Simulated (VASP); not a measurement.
# GaN in VASP: notebook

The runs below take GaN through single point, with PBE.

All numbers are computed with VASP 6.6.1; they aren't measurements. Logs are shortened: lines on timing, memory, paths and dates and some standing lists are left out, and cuts for length are marked.

### 1 The cell of the first run

The cell holds a slab with vacuum, 2 atoms: a = 3.157 Å, b = 3.157 Å, c = 28.000 Å, α = 90.00°, β = 90.00°, γ = 120.00°.

### 2 Single point, PBE

INCAR

```
SYSTEM = GaN
ALGO     = Normal         ! electronic algorithm
DIPOL    = 0.5 0.5 0.500
EDIFF    = 1E-6           ! SCF threshold, eV
ENCUT    = 520            ! plane-wave cutoff, eV
GGA      = PE             ! functional
GGA_COMPAT= .False.      
IDIPOL   = 3            
ISIF     = 2              ! what is computed and relaxed
ISMEAR   = 0              ! smearing method
LASPH    = .True.         ! aspherical terms in the spheres
LCHARG   = .False.        ! write CHGCAR
LDIPOL   = .True.       
LREAL    = .False.        ! projectors in reciprocal space
LWAVE    = .False.        ! write WAVECAR
NBANDS   = 16             ! bands
NELM     = 120            ! most SCF steps
NELMDL   = -8           
PREC     = Accurate       ! precision mode
SIGMA    = 0.02           ! smearing width, eV
```

KPOINTS

```
k-points
0
Gamma
  12 12 1
  0 0 0
```

POSCAR

```
GaN
1.0
    3.1570000000      0.0000000000      0.0000000000
   -1.5785000000      2.7340421998      0.0000000000
    0.0000000000      0.0000000000     28.0000000000
Ga N
1 1
Direct
    0.3333333333      0.6666666667      0.5051071429
    0.6666666667      0.3333333333      0.4948928571
```

Potentials or basis: VASP PAW PBE potentials, release 64 (Ga_d, N).

On the command line:

```
$ cat potpaw_PBE.64/Ga_d/POTCAR potpaw_PBE.64/N/POTCAR > POTCAR
$ mpirun -np 1 vasp_std > vasp.out
```

OUTCAR:

```text
SYSTEM = GaN
   EDIFF = 1E-6
   ENCUT = 520
   GGA = PE
   ISIF = 2
   ISMEAR = 0
   LASPH = .True.
   LREAL = .False.
   NELM = 120
   NELMDL = -8
   PREC = Accurate

 ion  position               nearest neighbor table
   1  0.333  0.667  0.505-   2 1.84   2 1.84   2 1.84
   2  0.667  0.333  0.495-   1 1.84   1 1.84   1 1.84

  LATTYP: Found a hexagonal cell.
 ALAT       =     3.1570000000
 C/A-ratio  =     8.8691796009

  Lattice vectors:

 A1 = (   3.1570000000,   0.0000000000,   0.0000000000)
 A2 = (  -1.5785000000,   2.7340421998,   0.0000000000)
 A3 = (   0.0000000000,   0.0000000000,  28.0000000000)

Analysis of symmetry for initial positions (statically):
=====================================================================
 Subroutine PRICEL returns:
 Original cell was already a primitive cell.

 Routine SETGRP: Setting up the symmetry group for a
 hexagonal supercell.

 Subroutine GETGRP returns: Found  6 space group operations
 (whereof  6 operations were pure point group operations)
 out of a pool of 24 trial point group operations.

The static configuration has the point symmetry C_3v.

Analysis of symmetry for dynamics (positions and initial velocities):
=====================================================================
 Subroutine PRICEL returns:
 Original cell was already a primitive cell.

 Routine SETGRP: Setting up the symmetry group for a
 hexagonal supercell.

 Subroutine GETGRP returns: Found  6 space group operations
 (whereof  6 operations were pure point group operations)
 out of a pool of 24 trial point group operations.

The dynamic configuration has the point symmetry C_3v.

 Subroutine INISYM returns: Found  6 space group operations
 (whereof  6 operations are pure point group operations),
 and found     1 'primitive' translations

----------------------------------------------------------------------------------------

                                     Primitive cell

  volume of cell :     241.6784

  direct lattice vectors                    reciprocal lattice vectors
     3.157000000  0.000000000  0.000000000     0.316756414  0.182879401  0.000000000
    -1.578500000  2.734042200  0.000000000     0.000000000  0.365758802  0.000000000
     0.000000000  0.000000000 28.000000000     0.000000000  0.000000000  0.035714286

  length of vectors
     3.157000000  3.157000000 28.000000000     0.365758802  0.365758802  0.035714286

  position of ions in fractional coordinates (direct lattice)
     0.333333333  0.666666667  0.505107143
     0.666666667  0.333333333  0.494892857

  ion indices of the primitive-cell ions
   primitive index   ion index
                 1           1
                 2           2

----------------------------------------------------------------------------------------

 KPOINTS: k-points

Automatic generation of k-mesh.
 Grid dimensions read from file:
 generate k-points for:   12   12    1

 Generating k-lattice:

  Cartesian coordinates                     Fractional coordinates (reciprocal lattice)
     0.026396368  0.015239950  0.000000000     0.083333333  0.000000000  0.000000000
     0.000000000  0.030479900  0.000000000     0.000000000  0.083333333  0.000000000
     0.000000000  0.000000000  0.035714286     0.000000000  0.000000000  1.000000000

  Length of vectors
     0.030479900  0.030479900  0.035714286

  Shift w.r.t. Gamma in fractional coordinates (k-lattice)
     0.000000000  0.000000000  0.000000000

 Subroutine IBZKPT returns following result:
 ===========================================

 Found     19 irreducible k-points:

 Following reciprocal coordinates:
            Coordinates               Weight
  0.000000  0.000000  0.000000      1.000000
  0.083333  0.000000  0.000000      6.000000
  0.166667 -0.000000  0.000000      6.000000
  0.250000  0.000000  0.000000      6.000000
  0.333333  0.000000  0.000000      6.000000
  0.416667 -0.000000  0.000000      6.000000
[... 11 lines left out ...]
  0.333333  0.250000  0.000000     12.000000
  0.333333  0.333333  0.000000      2.000000
   k-points           NKPTS =     19   k-points in BZ     NKDIM =     19   number of bands    NBANDS=     16
   number of dos      NEDOS =    301   number of ions     NIONS =      2
   total plane-waves  NPLWV = 120960
   dimension x,y,z NGX =    24 NGY =   24 NGZ =  210
   dimension x,y,z NGXF=    48 NGYF=   48 NGZF=  420
   ions per type =               1   1
   NGX,Y,Z   is equivalent  to a cutoff of  12.64, 12.64, 12.47 a.u.
   NGXF,Y,Z  is equivalent  to a cutoff of  25.28, 25.28, 24.94 a.u.
 SYSTEM =  GaN
   PREC   = accura    normal or accurate (medium, high low for compatibility)
   ISTART =      0    job   : 0-new  1-cont  2-samecut
   ICHARG =      2    charge: 1-file 2-atom 10-const
   ISPIN  =      1    spin polarized calculation?
   LNONCOLLINEAR =      F non collinear calculations
   LSORBIT =      F    spin-orbit coupling
   LASPH  =      T    aspherical Exc in radial PAW
[... 61 lines left out ...]
  band No.  band energies     occupation
      1     -19.7129      2.00000
      2     -17.6888      2.00000
      3     -17.6888      2.00000
      4     -17.4122      2.00000
      5     -17.4122      2.00000
      6     -16.8461      2.00000
[... 8 lines left out ...]
     15       2.0553      0.00000
     16       2.2144      0.00000

 k-point     2 :       0.0833    0.0000    0.0000
  band No.  band energies     occupation
      1     -19.6577      2.00000
      2     -17.6922      2.00000
      3     -17.6701      2.00000
      4     -17.4211      2.00000
      5     -17.4120      2.00000
      6     -16.8068      2.00000
[... 8 lines left out ...]
     15       2.2170      0.00000
     16       2.3366      0.00000

 k-point     3 :       0.1667   -0.0000    0.0000
  band No.  band energies     occupation
      1     -19.5119      2.00000
      2     -17.6936      2.00000
      3     -17.6200      2.00000
      4     -17.4446      2.00000
      5     -17.4097      2.00000
      6     -16.6833      2.00000
[... 8 lines left out ...]
     15       2.6555      0.00000
     16       2.7109      0.00000

 k-point     4 :       0.2500    0.0000    0.0000
  band No.  band energies     occupation
      1     -19.3310      2.00000
      2     -17.6776      2.00000
      3     -17.5580      2.00000
      4     -17.4740      2.00000
      5     -17.3981      2.00000
      6     -16.4580      2.00000
[... 8 lines left out ...]
     15       3.2043      0.00000
     16       3.3268      0.00000

 k-point     5 :       0.3333    0.0000    0.0000
  band No.  band energies     occupation
      1     -19.1805      2.00000
      2     -17.6459      2.00000
      3     -17.5136      2.00000
      4     -17.4976      2.00000
      5     -17.3663      2.00000
      6     -16.1221      2.00000
[... 8 lines left out ...]
     15       3.7782      0.00000
     16       4.1991      0.00000

 k-point     6 :       0.4167   -0.0000    0.0000
  band No.  band energies     occupation
      1     -19.0938      2.00000
      2     -17.6220      2.00000
      3     -17.5055      2.00000
      4     -17.4965      2.00000
      5     -17.3259      2.00000
      6     -15.7535      2.00000
[... 8 lines left out ...]
     15       4.7331      0.00000
     16       5.3024      0.00000
[... 172 lines left out ...]
 k-point    16 :       0.4167    0.1667    0.0000
  band No.  band energies     occupation
      1     -19.0260      2.00000
      2     -17.6168      2.00000
      3     -17.5299      2.00000
      4     -17.4914      2.00000
      5     -17.3269      2.00000
      6     -15.3979      2.00000
[... 8 lines left out ...]
     15       5.7501      0.00000
     16       5.8866      0.00000

 k-point    17 :       0.2500    0.2500    0.0000
  band No.  band energies     occupation
      1     -19.0434      2.00000
      2     -17.6366      2.00000
      3     -17.5274      2.00000
      4     -17.4957      2.00000
      5     -17.3433      2.00000
      6     -15.5668      2.00000
[... 8 lines left out ...]
     15       5.1674      0.00000
     16       5.4535      0.00000

 k-point    18 :       0.3333    0.2500    0.0000
  band No.  band energies     occupation
      1     -19.0022      2.00000
      2     -17.6193      2.00000
      3     -17.5299      2.00000
      4     -17.5028      2.00000
      5     -17.3381      2.00000
      6     -15.2924      2.00000
[... 8 lines left out ...]
     15       5.8264      0.00000
     16       6.1361      0.00000

 k-point    19 :       0.3333    0.3333    0.0000
  band No.  band energies     occupation
      1     -18.9849      2.00000
      2     -17.6147      2.00000
      3     -17.5244      2.00000
      4     -17.5143      2.00000
      5     -17.3416      2.00000
      6     -15.1800      2.00000
[... 8 lines left out ...]
     15       6.5986      0.00000
     16       6.7899      0.00000

------------------------ aborting loop because EDIFF is reached ----------------------------------------

 vacuum level on the upper side and lower side of the slab       (xc-potential included)        -0.824         0.811

  FORCE on cell =-STRESS in cart. coord.  units (eV):
  Direction    XX          YY          ZZ          XY          YZ          ZX
  --------------------------------------------------------------------------------------
  -------------------------------------------------------------------------------------
  Total        1.4455905      1.4455905     -0.2929278      0.0000000      0.0000000      0.0000000
  in kB        9.5833650      9.5833650     -1.9419291      0.0000000      0.0000000      0.0000000
  external PRESSURE =       5.7416003 kB  Pullay stress =       0.0000000 kB

 VOLUME and BASIS-vectors are now :
 -----------------------------------------------------------------------------
  energy-cutoff  :      520.00
  volume of cell :      241.68
      direct lattice vectors                 reciprocal lattice vectors
     3.157000000  0.000000000  0.000000000     0.316756414  0.182879401  0.000000000
    -1.578500000  2.734042200  0.000000000     0.000000000  0.365758802  0.000000000
     0.000000000  0.000000000 28.000000000     0.000000000  0.000000000  0.035714286

 POSITION                                       TOTAL-FORCE (eV/Angst)
 -----------------------------------------------------------------------------------
     -0.00000      1.82269     14.14300        -0.000000     -0.000000     -0.984116
      1.57850      0.91135     13.85700         0.000000      0.000000      0.984116
 -----------------------------------------------------------------------------------
    total drift:                                0.000001     -0.000002      0.000488

  FREE ENERGIE OF THE ION-ELECTRON SYSTEM (eV)
  ---------------------------------------------------
  free  energy   TOTEN  =       -11.2874580005 eV

  energy  without entropy=      -11.2874580005  energy(sigma->0) =      -11.28745800

 vacuum level on the upper side and lower side of the slab         0.129         1.796
```

Wall time 2.2 min (1 thread of Intel Xeon 8481C, shared host); peak memory 0.34 GiB.

What came out:

| Quantity | Value |
| --- | --- |
| Free energy | -11.2875 eV |
| Largest force | 0.984 eV/Å |
| Band gap on the k mesh | 2.24 eV (least direct gap 2.25 eV) |

Forces in eV/Å, atoms in the order of the input:
```
Ga   0.000  0.000 -0.984
N    0.000  0.000  0.984
```

### 3 Single point, PBE

This run uses another cell than the first one.

INCAR

```
SYSTEM = GaN
  PREC = Accurate
  ENCUT = 520
  EDIFF = 1E-6
  ISMEAR = 0
  SIGMA = 0.02
  LREAL = .FALSE.
  LASPH = .TRUE.
  NELM = 120
  ALGO = Normal
  ISIF = 2
  LWAVE = .FALSE.
  LCHARG = .FALSE.
  LDIPOL = .TRUE.
  IDIPOL = 3
  DIPOL = 0.5 0.5 0.500
  GGA = PE
  NBANDS = 16
  GGA_COMPAT = .FALSE.
  NELMDL = -8
```

KPOINTS

```
regular mesh
0
G
  12 12 1
  0 0 0
```

POSCAR

```
GaN
1.0
    3.0950000000      0.0000000000      0.0000000000
   -1.5475000000      2.6803486247      0.0000000000
    0.0000000000      0.0000000000     28.0000000000
Ga N
1 1
Direct
    0.3333333333      0.6666666667      0.5101964286
    0.6666666667      0.3333333333      0.4898035714
```

Potentials or basis: VASP PAW PBE potentials, release 64 (Ga_d, N).

On the command line:

```
$ cat potpaw_PBE.64/Ga_d/POTCAR potpaw_PBE.64/N/POTCAR > POTCAR
$ mpirun -np 1 vasp_std > vasp.out
```

Wall time 88 s (1 thread of Intel Xeon (Emerald Rapids), shared host); peak memory 0.34 GiB.

Results (log left out):

```yaml
Free_energy: -10.7673 eV
Largest_force: 2.207 eV/Å
Band_gap_on_the_k_mesh: 1.36 eV
```

Forces in eV/Å, atoms in the order of the input:
```
Ga   0.000  0.000 -2.207
N    0.000  0.000  2.207
```

Levels at points of the mesh, in eV from the valence-band top:
| k point | band 6 | band 7 | band 8 | band 9 | band 10 | band 11 | band 12 | band 13 |
| --- | --- | --- | --- | --- | --- | --- | --- | --- |
| (0.00, 0.00, 0.00) | -12.93 | -3.81 | 0.00 | 0.00 | 1.36 | 3.57 | 4.04 | 4.91 |
| (0.50, 0.00, 0.00) | -11.41 | -6.08 | -1.63 | -1.07 | 2.64 | 5.18 | 7.97 | 8.63 |

### 4 Single point, PBE

This run uses another cell than the first one.

INCAR

```
PREC = Accurate
ENCUT = 520
EDIFF = 1E-6
ISMEAR = 0
SIGMA = 0.02
LREAL = False
LASPH = True
NELM = 120
ALGO = Normal
ISIF = 2
LWAVE = False
LCHARG = False
LDIPOL = True
IDIPOL = 3
DIPOL = 0.5 0.5 0.500
GGA = PE
NBANDS = 16
GGA_COMPAT = False
NELMDL = -8
```

KPOINTS

```
regular mesh
0
Gamma
  12 12 1
```

POSCAR

```
GaN
1.0
    2.9710000000      0.0000000000      0.0000000000
   -1.4855000000      2.5729614747      0.0000000000
    0.0000000000      0.0000000000     28.0000000000
Ga N
1 1
Direct
    0.3333333333      0.6666666667      0.5178571429
    0.6666666667      0.3333333333      0.4821428571
```

On the command line:

```
$ cat potpaw_PBE.64/Ga_d/POTCAR potpaw_PBE.64/N/POTCAR > POTCAR
$ mpirun -np 1 vasp_std > vasp.out
```

Run time: 2.5 min. Hardware: 1 thread of Intel Xeon (Emerald Rapids), shared host; peak memory 0.36 GiB.

Results (log left out):

| Property | Result |
| --- | --- |
| Free energy | -9.1341 eV |
| Largest force | 3.927 eV/Å |
| Band gap on the k mesh | zero (bands 9 and 10 overlap by 0.32 eV) |

Forces in eV/Å, atoms in the order of the input:
```
Ga   0.000  0.000 -3.927
N    0.000  0.000  3.927
```

Levels at points of the mesh, in eV from the Fermi level:
```tsv
k point	band 7	band 8	band 9	band 10	band 11	band 12
(0.00, 0.00, 0.00)	-5.79	-0.32	0.33	0.33	2.83	3.65
(0.50, 0.00, 0.00)	-5.93	-2.24	-0.99	0.72	3.49	7.84
```

### 5 Single point, PBE

This run uses another cell than the first one.

INCAR

```
ALGO     = Normal         # electronic algorithm
DIPOL    = 0.5 0.5 0.500
EDIFF    = 1E-6           # SCF threshold, eV
ENCUT    = 520            # plane-wave cutoff, eV
GGA      = PE             # functional
GGA_COMPAT= False        
IDIPOL   = 3            
ISIF     = 2              # what is computed and relaxed
ISMEAR   = 0              # smearing method
LASPH    = True           # aspherical terms in the spheres
LCHARG   = False          # write CHGCAR
LDIPOL   = True         
LREAL    = False          # projectors in reciprocal space
LWAVE    = False          # write WAVECAR
NBANDS   = 16             # bands
NELM     = 120            # most SCF steps
NELMDL   = -8           
PREC     = Accurate       # precision mode
SIGMA    = 0.02           # smearing width, eV
```

KPOINTS

```
k-points
0
Gamma
  12 12 1
```

POSCAR

```
GaN
1.0
    3.0950000000      0.0000000000      0.0000000000
   -1.5475000000      2.6803486247      0.0000000000
    0.0000000000      0.0000000000     28.0000000000
Ga N
1 1
Direct
    0.3333333333      0.6666666667      0.5076607143
    0.6666666667      0.3333333333      0.4923392857
```

On the command line:

```
$ cat potpaw_PBE.64/Ga_d/POTCAR potpaw_PBE.64/N/POTCAR > POTCAR
$ mpirun -np 1 vasp_std > vasp.out
```

Wall time 3.5 min (1 thread of Intel Xeon 8481C, shared host); peak memory 0.34 GiB.

The run converged. Its results:

```
Free energy            : -11.0238 eV
Largest force          : 1.435 eV/Å
Band gap on the k mesh : 1.84 eV
```

Forces on the atoms (eV/Å):
```
Ga   0.000  0.000 -1.435
N    0.000  0.000  1.435
```

Levels at points of the mesh, in eV from the valence-band top:
```csv
k point,band 6,band 7,band 8,band 9,band 10,band 11,band 12,band 13
"(0.00, 0.00, 0.00)",-12.63,-3.40,0.00,0.00,1.84,3.96,4.39,5.24
"(0.50, 0.00, 0.00)",-11.24,-6.18,-1.80,-0.76,3.40,5.67,8.27,9.01
```

### 6 Single point, PBE

This run uses another cell than the first one.

INCAR

```
SYSTEM = GaN
PREC = Accurate
ENCUT = 520
EDIFF = 1E-6
ISMEAR = 0
SIGMA = 0.02
LREAL = .FALSE.
LASPH = .TRUE.
NELM = 120
ALGO = Normal
ISIF = 2
LWAVE = .FALSE.
LCHARG = .TRUE.
LDIPOL = .TRUE.
IDIPOL = 3
DIPOL = 0.5 0.5 0.500
GGA = PE
LELF = .TRUE.
LVHAR = .TRUE.
LVACPOTAV = .TRUE.
NBANDS = 16
GGA_COMPAT = .FALSE.
NELMDL = -8
```

KPOINTS

```
Automatic mesh
0
G
  12 12 1
  0 0 0
```

POSCAR

```
GaN
1.0
    3.0950000000      0.0000000000      0.0000000000
   -1.5475000000      2.6803486247      0.0000000000
    0.0000000000      0.0000000000     28.0000000000
Ga N
1 1
Direct
    0.3333333333      0.6666666667      0.5153035714
    0.6666666667      0.3333333333      0.4846964286
```

Potentials or basis: VASP PAW PBE potentials, release 64 (Ga_d, N).

On the command line:

```
$ cat potpaw_PBE.64/Ga_d/POTCAR potpaw_PBE.64/N/POTCAR > POTCAR
$ mpirun -np 1 vasp_std > vasp.out
```

Wall time 2.6 min (1 thread of Intel Xeon (Emerald Rapids), shared host); peak memory 0.34 GiB.

Results (log left out):

```
Free energy            : -9.8678 eV
Largest force          : 4.123 eV/Å
Band gap on the k mesh : 0.19 eV
```

Forces in eV/Å, atoms in the order of the input:
```
Ga   0.000  0.000 -4.123
N    0.000  0.000  4.123
```

Levels at points of the mesh, in eV from the valence-band top:
| k point | band 5 | band 6 | band 7 | band 8 | band 9 | band 10 | band 11 | band 12 | band 13 | band 14 |
| --- | --- | --- | --- | --- | --- | --- | --- | --- | --- | --- |
| (0.00, 0.00, 0.00) | -13.91 | -13.70 | -5.03 | 0.00 | 0.00 | 0.19 | 2.67 | 3.21 | 4.09 | 5.16 |
| (0.50, 0.00, 0.00) | -13.76 | -11.91 | -5.88 | -1.90 | -1.32 | 1.09 | 3.82 | 7.25 | 7.66 | 8.23 |

Caveat: semilocal functionals underestimate gaps, and a narrow one can read as zero.

### 7 Summary

| cell | gap on the mesh (eV) | largest force (eV/Å) |
| --- | --- | --- |
| a = 3.157, b = 3.157, c = 28.000 Å, angles 90.0, 90.0, 120.0°, 2 atoms, atomic positions A | 2.24 | 0.98 |
| a = 3.095, b = 3.095, c = 28.000 Å, angles 90.0, 90.0, 120.0°, 2 atoms, atomic positions B | 1.36 | 2.21 |
| a = 2.971, b = 2.971, c = 28.000 Å, angles 90.0, 90.0, 120.0°, 2 atoms, atomic positions C | none | 3.93 |
| a = 3.095, b = 3.095, c = 28.000 Å, angles 90.0, 90.0, 120.0°, 2 atoms, atomic positions D | 1.84 | 1.44 |
| a = 3.095, b = 3.095, c = 28.000 Å, angles 90.0, 90.0, 120.0°, 2 atoms, atomic positions E | 0.19 | 4.12 |

Alike in all rows: task single point; level PBE; potentials or basis VASP PAW PBE potentials, release 64 (Ga_d, N); no spin polarisation; k mesh 12 × 12 × 1; cutoff (eV) 520; smearing gaussian 0.02 eV.

Caveats: semilocal functionals underestimate gaps, and a narrow one can read as zero (at least some runs).

Total energies depend on the potentials used, so only differences within one code and one set of settings carry meaning.
